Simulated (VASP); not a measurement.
# ZrB2 (P6/mmm) in VASP: further runs, part 2 of 2

VASP 6.6.1. Earlier steps stand in the parts before.

## Step 3: Relaxation of cell and atoms, r2SCAN

This run uses another cell than the first one, of 10.25 Å³/atom.

The input, POSCAR:

```
ZrB2
1.0
    3.1700000000      0.0000000000      0.0000000000
   -1.5850000000      2.7453005300      0.0000000000
    0.0000000000      0.0000000000      3.5330000000
Zr B
1 2
Direct
    0.0000000000      0.0000000000      0.0000000000
    0.6666666667      0.3333333333      0.5000000000
    0.3333333333      0.6666666667      0.5000000000
```

The input, INCAR.step1:

```
SYSTEM = ZrB2
ALGO = Normal
EDIFF = 1E-4
ENCUT = 600
GGA = PE
ISMEAR = -1
LASPH = .TRUE.
LCHARG = .FALSE.
LREAL = .FALSE.
LWAVE = .TRUE.
NELM = 60
PREC = Accurate
SIGMA = 0.05
```

The input, INCAR.step2:

```
SYSTEM = ZrB2
ALGO = Normal
EDIFF = 1E-7
EDIFFG = -0.01
ENCUT = 600
IBRION = 2
ISIF = 3
ISMEAR = -1
ISTART = 1
LASPH = .TRUE.
LCHARG = .FALSE.
LMIXTAU = .TRUE.
LREAL = .FALSE.
LWAVE = .FALSE.
METAGGA = R2SCAN
NELM = 60
NSW = 60
PREC = Accurate
SIGMA = 0.05
```

The input, KPOINTS:

```
k-points
0
G
  10 10 8
  0 0 0
```

Potentials or basis: VASP PAW PBE potentials, release 64 (Zr_sv, B).

Run with:

```
> cat potpaw_PBE.64/Zr_sv/POTCAR potpaw_PBE.64/B/POTCAR > POTCAR
> cp INCAR.step1 INCAR
> mpirun -np 1 vasp_std > vasp.out
> cp INCAR.step2 INCAR
> mpirun -np 1 vasp_std > vasp.out
```

OUTCAR:

```text
SYSTEM = ZrB2
   EDIFF = 1E-7
   EDIFFG = -0.01
   ENCUT = 600
   IBRION = 2
   ISIF = 3
   ISMEAR = -1
   ISTART = 1
   LASPH = .TRUE.
   LREAL = .FALSE.
   METAGGA = R2SCAN
   NELM = 60
   NSW = 60
   PREC = Accurate

 ion  position               nearest neighbor table
   1  0.000  0.000  0.000-   2 2.54   3 2.54   2 2.54   3 2.54   2 2.54   2 2.54   3 2.54   3 2.54
                             2 2.54   2 2.54   3 2.54   3 2.54
   2  0.667  0.333  0.500-   3 1.83   3 1.83   3 1.83   1 2.54   1 2.54   1 2.54   1 2.54   1 2.54
                             1 2.54
   3  0.333  0.667  0.500-   2 1.83   2 1.83   2 1.83   1 2.54   1 2.54   1 2.54   1 2.54   1 2.54
                             1 2.54

  LATTYP: Found a hexagonal cell.
 ALAT       =     3.1700000000
 C/A-ratio  =     1.1145110410

  Lattice vectors:

 A1 = (   3.1700000000,   0.0000000000,   0.0000000000)
[... 343 lines left out ...]
 Fermi energy:        10.5259802781

 k-point     1 :       0.0000    0.0000    0.0000
  band No.  band energies     occupation
      1     -39.8364      2.00000
      2     -17.3286      2.00000
      3     -16.7517      2.00000
      4     -16.7517      2.00000
      5      -3.0273      2.00000
      6       7.8747      2.00000
      7       7.8747      2.00000
      8       7.9075      2.00000
      9       7.9280      2.00000
     10      14.1986      0.00000
     11      14.1986      0.00000
     12      14.9492      0.00000
     13      14.9492      0.00000
[... 354 lines left out ...]
  band No.  band energies     occupation
      1     -39.7078      2.00000
      2     -17.6811      2.00000
      3     -17.1841      2.00000
      4     -17.0249      2.00000
      5       0.6466      2.00000
      6       2.0169      2.00000
      7       6.1156      2.00000
      8       6.8741      2.00000
      9       8.4371      2.00000
     10      11.7797      0.00000
     11      14.4448      0.00000
     12      14.7101      0.00000
     13      16.4660      0.00000

 [... further k-points ...]
[... 5 lines left out ...]
  --------------------------------------------------------------------------------------
  -------------------------------------------------------------------------------------
  Total        0.0008329      0.0008329     -0.0001232      0.0000000     -0.0000000      0.0000000
  in kB        0.0432263      0.0432263     -0.0063954      0.0000000     -0.0000000      0.0000000
  external PRESSURE =       0.0266857 kB  Pullay stress =       0.0000000 kB
[... 18 lines left out ...]
  FREE ENERGIE OF THE ION-ELECTRON SYSTEM (eV)
  ---------------------------------------------------
  free  energy   TOTEN  =       -40.6355309287 eV

  energy  without entropy=      -40.6328647898  energy(sigma->0) =      -40.63419786

 reached required accuracy - stopping structural energy minimisation
```

OUTCAR.step1:

```text
SYSTEM = ZrB2
   EDIFF = 1E-4
   ENCUT = 600
   GGA = PE
   ISMEAR = -1
   LASPH = .TRUE.
   LREAL = .FALSE.
   NELM = 60
[... 610 lines left out ...]
      0.00000      0.00000      0.00000         0.000000      0.000000      0.000000
      1.58500      0.91510      1.76650         0.000000     -0.000000     -0.000000
     -0.00000      1.83020      1.76650        -0.000000      0.000000      0.000000
 -----------------------------------------------------------------------------------
    total drift:                               -0.000000      0.000000      0.000000

  FREE ENERGIE OF THE ION-ELECTRON SYSTEM (eV)
  ---------------------------------------------------
  free  energy   TOTEN  =       -24.9776123117 eV

  energy  without entropy=      -24.9747790134  energy(sigma->0) =      -24.97619566
```

It took 12 min on 1 thread of Intel Xeon Platinum 8375C at 2.90GHz (Ice Lake), shared host; peak memory 0.19 GiB.

Results:

| Property | Result |
| --- | --- |
| Free energy | -40.6355 eV |
| Relaxed volume | 10.29 Å³/atom |
| Relaxed cell | a = 3.166 Å, b = 3.166 Å, c = 3.555 Å, α = 90.00°, β = 90.00°, γ = 120.00° |
| Space group after relaxing (to 0.1 Å) | P6/mmm (No. 191) |
| Energy gained by relaxing | 0.5 meV/atom |
| Ionic steps | 5 |
| Pressure after relaxing | 0.0 GPa |
| Band gap on the k mesh | zero (bands 9 and 10 overlap by 0.93 eV) |

Step by step:
```csv
step,energy change (eV),largest force (eV/Å),pressure (GPa),volume (Å³)
1,0.0000,0.0000,0.88,30.75
2,-0.0011,0.0000,-0.98,31.00
3,-0.0013,0.0000,-0.44,30.92
4,-0.0015,0.0000,0.28,30.84
5,-0.0015,0.0000,0.00,30.87
```

Final structure:
```xyz
3
Lattice="3.1664 0.0000 0.0000 -1.5832 2.7422 0.0000 0.0000 0.0000 3.5552" Properties=species:S:1:pos:R:3 pbc="T T T"
Zr    0.0000    0.0000    0.0000
B     1.5832    0.9141    1.7776
B     0.0000    1.8281    1.7776
```

Levels at points of the mesh, in eV from the Fermi level:
```tsv
k point	band 6	band 7	band 8	band 9	band 10	band 11	band 12	band 13
(0.00, 0.00, 0.00)	-2.65	-2.65	-2.62	-2.60	3.67	3.67	4.42	4.42
(0.50, 0.00, 0.00)	-9.16	-4.10	-3.20	-2.70	2.33	2.50	5.24	5.29
(0.00, 0.00, 0.50)	-7.34	-0.94	-0.94	0.50	0.50	0.92	0.92	1.93
(0.50, 0.00, 0.50)	-7.49	-4.77	-4.30	-2.20	3.94	4.30	5.59	6.45
```

Caveat: the PAW data sets were made with another functional, which shifts forces and pressure a little. Zero-point motion and thermal expansion aren't in these numbers.

## Step 4: Relaxation of cell and atoms, r2SCAN, target pressure 2 GPa, at which the enthalpy is minimised

This run uses another cell than the first one, of 10.25 Å³/atom.

POSCAR is that of step 3.

The input, INCAR.step1:

```
SYSTEM = ZrB2
PREC     = Accurate       ! precision mode
ENCUT    = 600            ! plane-wave cutoff, eV
ISMEAR   = -1             ! smearing method
SIGMA    = 0.05           ! smearing width, eV
LREAL    = .FALSE.        ! projectors in reciprocal space
LASPH    = .TRUE.         ! aspherical terms in the spheres
NELM     = 80             ! most SCF steps
GGA      = PE             ! functional
ALGO     = Normal         ! electronic algorithm
EDIFF    = 1E-4           ! SCF threshold, eV
LWAVE    = .TRUE.         ! write WAVECAR
LCHARG   = .FALSE.        ! write CHGCAR
```

The input, INCAR.step2:

```
SYSTEM = ZrB2
PREC     = Accurate       ! precision mode
ENCUT    = 600            ! plane-wave cutoff, eV
EDIFF    = 1E-7           ! SCF threshold, eV
ISMEAR   = -1             ! smearing method
SIGMA    = 0.05           ! smearing width, eV
LREAL    = .FALSE.        ! projectors in reciprocal space
LASPH    = .TRUE.         ! aspherical terms in the spheres
NELM     = 80             ! most SCF steps
ALGO     = Normal         ! electronic algorithm
ISIF     = 3              ! what is computed and relaxed
LWAVE    = .FALSE.        ! write WAVECAR
LCHARG   = .FALSE.        ! write CHGCAR
METAGGA  = R2SCAN         ! meta-GGA
LMIXTAU  = .TRUE.       
IBRION   = 2              ! ionic algorithm
NSW      = 60             ! ionic steps
EDIFFG   = -0.01          ! ionic threshold
PSTRESS  = 20.0         
ISTART   = 1
```

The input, KPOINTS:

```
regular mesh
0
G
  10 10 8
  0 0 0
```

Run with:

```
> cat potpaw_PBE.64/Zr_sv/POTCAR potpaw_PBE.64/B/POTCAR > POTCAR
> cp INCAR.step1 INCAR
> mpirun -np 1 vasp_std > vasp.out
> cp INCAR.step2 INCAR
> mpirun -np 1 vasp_std > vasp.out
```

It took 11 min on 1 thread of Intel Xeon Platinum 8375C at 2.90GHz (Ice Lake), shared host; peak memory 0.19 GiB.

It converged, with:

```yaml
Free_energy: -40.6340 eV
Relaxed_volume: 10.21 Å³/atom
Relaxed_cell: a = 3.158 Å, b = 3.158 Å, c = 3.544 Å, α = 90.00°, β = 90.00°, γ = 120.00°
Space_group_after_relaxing_to_0.1_Å: P6/mmm (No. 191)
Energy_change_on_relaxing_the_run_minimises_the_enthalpy: +0.0 meV/atom
Ionic_steps: 5
Pressure_after_relaxing: 2.0 GPa
Band_gap_on_the_k_mesh: zero (bands 9 and 10 overlap by 0.94 eV)
```

Final structure:
```cif
data_structure
_symmetry_space_group_name_H-M 'P 1'
_symmetry_Int_Tables_number 1
_cell_length_a 3.1584
_cell_length_b 3.1584
_cell_length_c 3.5443
_cell_angle_alpha 90.000
_cell_angle_beta 90.000
_cell_angle_gamma 120.000
_cell_volume 30.62
loop_
_atom_site_label
_atom_site_type_symbol
_atom_site_fract_x
_atom_site_fract_y
_atom_site_fract_z
_atom_site_occupancy
Zr1 Zr 0.00000 0.00000 0.00000 1
B1 B 0.66667 0.33333 0.50000 1
B2 B 0.33333 0.66667 0.50000 1
```

Levels at points of the mesh, in eV from the Fermi level:
```
           k point  band 7  band 8  band 9  band 10  band 11  band 12
(0.00, 0.00, 0.00)   -2.67   -2.63   -2.59     3.71     3.71     4.47
(0.50, 0.00, 0.00)   -4.12   -3.21   -2.73     2.35     2.53     5.29
(0.00, 0.00, 0.50)   -0.95   -0.95    0.50     0.50     0.93     0.93
(0.50, 0.00, 0.50)   -4.80   -4.33   -2.18     3.99     4.34     5.65
```

Caveat: the cell is relaxed towards a set pressure, so the run minimises the enthalpy, not the energy; the PAW data sets were made with another functional, which shifts forces and pressure a little.

## Step 5: Relaxation of cell and atoms, r2SCAN, target pressure 5 GPa, at which the enthalpy is minimised

This run uses another cell than the first one, of 10.25 Å³/atom.

POSCAR is that of step 4.

The input, INCAR.step1:

```
PREC = Accurate ; ENCUT = 600
ISMEAR = -1 ; SIGMA = 0.05
LREAL = F ; LASPH = T
NELM = 100 ; GGA = PE
ALGO = Normal ; EDIFF = 1E-4
LWAVE = T ; LCHARG = F
```

The input, INCAR.step2:

```
PREC = Accurate ; ENCUT = 600
EDIFF = 1E-6 ; ISMEAR = -1
SIGMA = 0.05 ; LREAL = F
LASPH = T ; NELM = 100
ALGO = Normal ; ISIF = 3
LWAVE = F ; LCHARG = F
METAGGA = R2SCAN ; LMIXTAU = T
IBRION = 2 ; NSW = 60
EDIFFG = -0.01 ; PSTRESS = 50.0
ISTART = 1
```

The input, KPOINTS:

```
Automatic mesh
0
Gamma
  10 10 8
```

Run with:

```
> cat potpaw_PBE.64/Zr_sv/POTCAR potpaw_PBE.64/B/POTCAR > POTCAR
> cp INCAR.step1 INCAR
> mpirun -np 1 vasp_std > vasp.out
> cp INCAR.step2 INCAR
> mpirun -np 1 vasp_std > vasp.out
```

It took 9.4 min on 1 thread of Intel Xeon Platinum 8375C at 2.90GHz (Ice Lake), shared host; peak memory 0.19 GiB.

Results (log left out):

| Quantity | Value |
| --- | --- |
| Free energy | -40.6260 eV |
| Relaxed volume | 10.09 Å³/atom |
| Relaxed cell | a = 3.147 Å, b = 3.147 Å, c = 3.529 Å, α = 90.00°, β = 90.00°, γ = 120.00° |
| Space group after relaxing (to 0.1 Å) | P6/mmm (No. 191) |
| Energy change on relaxing (the run minimises the enthalpy) | +2.7 meV/atom |
| Ionic steps | 5 |
| Pressure after relaxing | 5.1 GPa |
| Band gap on the k mesh | zero (bands 9 and 10 overlap by 0.94 eV) |

The path:
```csv
step,energy change (eV),largest force (eV/Å),pressure (GPa),volume (Å³)
1,0.0000,0.0000,0.88,30.75
2,0.0419,0.0000,11.22,29.59
3,0.0085,0.0000,5.12,30.25
4,0.0088,0.0000,5.20,30.24
5,0.0080,0.0000,5.07,30.26
```

Final structure:
```
CELL_PARAMETERS angstrom
3.14661 0.00000 0.00000
-1.57330 2.72504 0.00000
0.00000 0.00000 3.52854
ATOMIC_POSITIONS crystal
Zr 0.00000 0.00000 0.00000
B 0.66667 0.33333 0.50000
B 0.33333 0.66667 0.50000
```

Levels at points of the mesh, in eV from the Fermi level:
```csv
k point,band 6,band 7,band 8,band 9,band 10,band 11,band 12,band 13
"(0.00, 0.00, 0.00)",-2.70,-2.70,-2.65,-2.57,3.77,3.77,4.54,4.54
"(0.50, 0.00, 0.00)",-9.16,-4.16,-3.23,-2.76,2.38,2.57,5.37,5.44
"(0.00, 0.00, 0.50)",-7.39,-0.95,-0.95,0.50,0.50,0.94,0.94,2.00
"(0.50, 0.00, 0.50)",-7.51,-4.85,-4.37,-2.15,4.07,4.40,5.74,6.66
```

Caveat: the cell is relaxed towards a set pressure, so the run minimises the enthalpy, not the energy; the PAW data sets were made with another functional, which shifts forces and pressure a little.

## Step 6: Overview

```tsv
task	cell	cutoff (eV)	gap on the mesh (eV)	pressure (GPa)
single point	a = 3.166, b = 3.166, c = 3.555 Å, angles 90.0, 90.0, 120.0°, 3 atoms	520	none	0.1
relaxation of cell and atoms	relaxed from a = 3.170, b = 3.170, c = 3.533 Å, angles 90.0, 90.0, 120.0°, 3 atoms	600	none	0.0
relaxation of cell and atoms	relaxed to 2 GPa from a = 3.170, b = 3.170, c = 3.533 Å, angles 90.0, 90.0, 120.0°, 3 atoms	600	none	2.0
relaxation of cell and atoms	relaxed to 5 GPa from a = 3.170, b = 3.170, c = 3.533 Å, angles 90.0, 90.0, 120.0°, 3 atoms	600	none	5.1
```

Alike in all rows: level r2SCAN; potentials or basis VASP PAW PBE potentials, release 64 (Zr_sv, B); no spin polarisation; k mesh 10 × 10 × 8; smearing fermi-dirac 0.05 eV.

Caveats: the PAW data sets were made with another functional, which shifts forces and pressure a little; the cell is relaxed towards a set pressure, so the run minimises the enthalpy, not the energy (at least some runs).

Total energies depend on the potentials used, so only differences within one code and one set of settings carry meaning.
